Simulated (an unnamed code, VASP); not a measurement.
# Two plane-wave programs on KNbMo3

Contents of INCAR:

```
SYSTEM = KNbMo3
PREC = Accurate ; ENCUT = 600
EDIFF = 1E-6 ; ISMEAR = 0
SIGMA = 0.1 ; LREAL = .False.
LASPH = .True. ; NELM = 100
ALGO = Normal ; ISIF = 3
LWAVE = .False. ; LCHARG = .False.
GGA = PE ; IBRION = 2
NSW = 90 ; EDIFFG = -0.04
```

File KPOINTS:

```
regular mesh
0
Gamma
  4 4 4
  0 0 0
```

File POSCAR:

```
KNbMo3
1.0
    4.3458009050      0.0000000000      0.0000000000
    0.0000000000      4.3458009050      0.0000000000
    0.0000000000      0.0000000000      4.4002595630
K Nb Mo
1 1 3
Direct
    0.0000000000      0.0000000000      0.0000000000
    0.5000000000      0.5000000000      0.5150000000
    0.5000000000      0.5000000000      0.9750000000
    0.0000000000      0.5000000000      0.4850000000
    0.5000000000      0.0000000000      0.4850000000
```

Input for the unnamed code:

```yaml
crystal:
  lattice:
    - [4.345800905, 0.0, 0.0]
    - [0.0, 4.345800905, 0.0]
    - [0.0, 0.0, 4.400259563]
  atoms:
    - { symbol: K, position: [0.0, 0.0, 0.0] }
    - { symbol: Nb, position: [0.5, 0.5, 0.515] }
    - { symbol: Mo, position: [0.5, 0.5, 0.975] }
    - { symbol: Mo, position: [0.0, 0.5, 0.485] }
    - { symbol: Mo, position: [0.5, 0.0, 0.485] }
basis:
  ecutwfc: 420
kpoints:
  mp_grid: { grid: [4, 4, 4] }
hamiltonian:
  xc: pbe
scf:
  occupations: { method: gaussian, width: 0.1 }
  lower_state_search: "off"
output:
  forces: true
  stress: true
  eigenvalues: true
relax:
  adjacent_minimum: "off"
  f_tol: 0.04
  max_steps: 70
  cell: { stress_tol: 0.4 }
```

Alike in both runs: task relaxation of cell and atoms; functional PBE; k mesh 4 × 4 × 4; occupations gaussian, width 0.1 eV; no spin polarisation.

```csv
,VASP,unnamed code
version,VASP 6.6.1,unnamed code
potentials or method,"VASP PAW PBE potentials, release 64 (K_sv, Nb_sv, Mo_sv), cutoff 600 eV","scalar-relativistic, plane waves, PAW"
valence electrons in the cell,64,64
```

The unnamed code gave:

```
gap on the k mesh at the Fermi level, each at its own relaxed structure (eV) : none
relaxed volume (Å³/atom)                                                     : 22.67
relaxed cell length with the largest relative difference (Å)                 : 6.571
```

Question: Estimate VASP's values.

Answer: gap on the k mesh at the Fermi level, each at its own relaxed structure (eV): none; relaxed volume (Å³/atom): 22.53; relaxed cell length with the largest relative difference (Å): 6.497.

A gap of «none» marks a metal or a gap that the smearing closes.

The k mesh is coarse, so the values compare programs but aren't converged. Noted on VASP's run: the volume moved by over 15 %.

Time and hardware:

|  | unnamed code | VASP |
| --- | --- | --- |
| wall time | 119 s | not given |
| run on | 1 thread | 1 core |
| processor | Arm Neoverse V2 | virtual AMD Turin |
| launch command | `dft run input.yaml --threads 1 --pin off --max-ram 2560MiB --backend cpu --events-out ev --progress --plain --runs-dir out` | `mpirun -np 1 vasp_std > vasp.out` |

Each run was timed once on a host shared with other jobs, which can slow it. The unnamed code's time covers its whole relaxation, of 22 steps. The unnamed code was a development build. These times show the scale of the cost.
